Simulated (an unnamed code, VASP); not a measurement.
**InP in VASP and in the unnamed code**

File POSCAR:

```
InP
1.0
    0.0000000000      2.9537876348      3.0719391402
    2.9537876348      0.0000000000      3.0719391402
    2.9537876348      2.9537876348      0.0000000000
In P
1 1
Direct
    0.0000000000      0.0000000000      0.0000000000
    0.2500000000      0.2500000000      0.2500000000
```

File INCAR.step1:

```
SYSTEM = InP
PREC = Accurate
ENCUT = 520
EDIFF = 1E-5
ISMEAR = 0
SIGMA = 0.01
LREAL = .False.
LASPH = .True.
NELM = 100
ALGO = Normal
ISIF = 2
LWAVE = .True.
LCHARG = .False.
NBANDS = 16
GGA = PE
KPAR = 4
```

The input INCAR.step2:

```
SYSTEM = InP
PREC = Accurate
ENCUT = 520
EDIFF = 1E-6
ISMEAR = 0
SIGMA = 0.01
LREAL = .False.
LASPH = .True.
NELM = 100
ALGO = Normal
ISIF = 2
LWAVE = .False.
LCHARG = .False.
GGA = PE
LHFCALC = .True.
HFSCREEN = 0.2079
PRECFOCK = Normal
NBANDS = 16
ISTART = 1
KPAR = 4
```

Contents of KPOINTS:

```
Automatic mesh
0
Gamma
  6 6 6
  0 0 0
```

Input for the unnamed code:

```yaml
crystal:
  lattice:
    - [0.0, 2.9537876348, 3.0719391402]
    - [2.9537876348, 0.0, 3.0719391402]
    - [2.9537876348, 2.9537876348, 0.0]
  atoms:
    - { symbol: In, position: [0.0, 0.0, 0.0] }
    - { symbol: P, position: [0.25, 0.25, 0.25] }
kpoints:
  mp_grid: { grid: [6, 6, 6] }
  band_path:
    path:
      - [0.0, 0.0, 0.0]
      - [-0.5, -0.5, 0.0]
      - [-0.375, -0.375, 0.25]
      - [-0.375, 0.0, 0.375]
      - [0.0, 0.0, 0.5]
      - [-0.5, -0.25, 0.25]
    npoints: 1
hamiltonian:
  xc: hse06
scf:
  occupations: { method: fixed }
  n_extra_bands: 4
output:
  forces: true
  stress: true
  eigenvalues: true
```

Change from the starting cell: uniaxial_z strain +4.0%.

Alike in both runs: task single point; functional HSE06; k mesh 6 × 6 × 6; no spin polarisation.

|  | VASP | unnamed code |
| --- | --- | --- |
| version | VASP 6.6.1 | unnamed code |
| potentials or method | VASP PAW PBE potentials, release 64 (In_d, P) | plane waves, PAW |
| plane-wave cutoff (eV) | 520 | 420 |
| occupations | gaussian, width 0.01 eV | fixed |
| valence electrons in the cell | 18 | 18 |

```tsv
	VASP	unnamed code	unnamed code less VASP
gap on the k mesh at the Fermi level (eV)	1.04	1.04	+0.004
pressure (GPa)	-2.8	-2.7	+0.14
traceless stress, the component that is largest in VASP (GPa)	-1.35	-1.35	+0.003
```

The unnamed code's warnings: stress exchange threshold loose, stress scf threshold loose.

Time and hardware:

- unnamed code: 22 s of wall time on 1 NVIDIA H100 GPU, with 2 threads of an AMD EPYC 7R13 (Zen 3).

Each time is that of a single run on a host shared with other jobs, which can slow it. A run may also have computed things that aren't shown. The unnamed code was a development build.
